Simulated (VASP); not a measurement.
Set up this calculation in VASP 6.6.1, as the native input.

| Item | Value |
| --- | --- |
| Task | single point |
| Functional | PBE |
| Potentials or basis | VASP PAW PBE potentials, release 64 (Si, Ir, Pt) |
| Cutoff | 500 eV |
| k mesh | 4 × 4 × 3 |
| Occupations | gaussian, width 0.2 eV |
| Spin | no spin polarisation |
| Dipole correction | no |
| Further INCAR settings | ALGO = Normal; EDIFF = 1e-06; NBANDS = 32 |

The structure of Si4IrPt2 lies in POSCAR:

```
Si4IrPt2
1.0
    4.9921289789      0.0000000000      0.0000000000
   -2.4960644894      4.3233105147      0.0000000000
    0.0000000000      0.0000000000      8.2851677908
Si Ir Pt
4 1 2
Direct
    0.1594992282      0.8405007718      0.0000000000
    0.1594992282      0.3189984564      0.0000000000
    0.6810015436      0.8405007718      0.0000000000
    0.3333333333      0.6666666667      0.5000000000
    0.6666666667      0.3333333333      0.0000000000
    0.3333333333      0.6666666667      0.7746348889
    0.3333333333      0.6666666667      0.2253651111
```

The cell was generated, and may not be a known phase.

These files were run (other wordings do the same):

INCAR

```
  PREC = Accurate
  ENCUT = 500
  EDIFF = 1E-6
  ISMEAR = 0
  SIGMA = 0.2
  LREAL = F
  LASPH = T
  NELM = 120
  ALGO = Normal
  ISIF = 2
  LWAVE = F
  LCHARG = F
  GGA = PE
  NBANDS = 32
  GGA_COMPAT = F
```

KPOINTS

```
Automatic mesh
0
Gamma
  4 4 3
```

Potentials or basis: VASP PAW PBE potentials, release 64 (Si, Ir, Pt).

Run with:

```console
$ cat potpaw_PBE.64/Si/POTCAR potpaw_PBE.64/Ir/POTCAR potpaw_PBE.64/Pt/POTCAR > POTCAR
$ mpirun -np 1 vasp_std > vasp.out
```

It gave:

```json
{"Pressure": "-0.1 GPa", "Largest force": "0.062 eV/Å", "Band gap on the k mesh": "zero (an odd number of electrons rules out a gap without spin polarisation)"}
```

Caveat: the k points lie up to 0.36 Å⁻¹ apart, too coarse for converged energies and pressures of a metal; spin-orbit coupling is left out, which moves the levels of the heavy elements; an odd number of electrons without spin polarisation forces a metal; a magnetic or distorted state may lie lower.

It took 54 s on 1 thread of Intel Xeon 8481C, with other jobs on the host, peak memory 0.28 GiB.
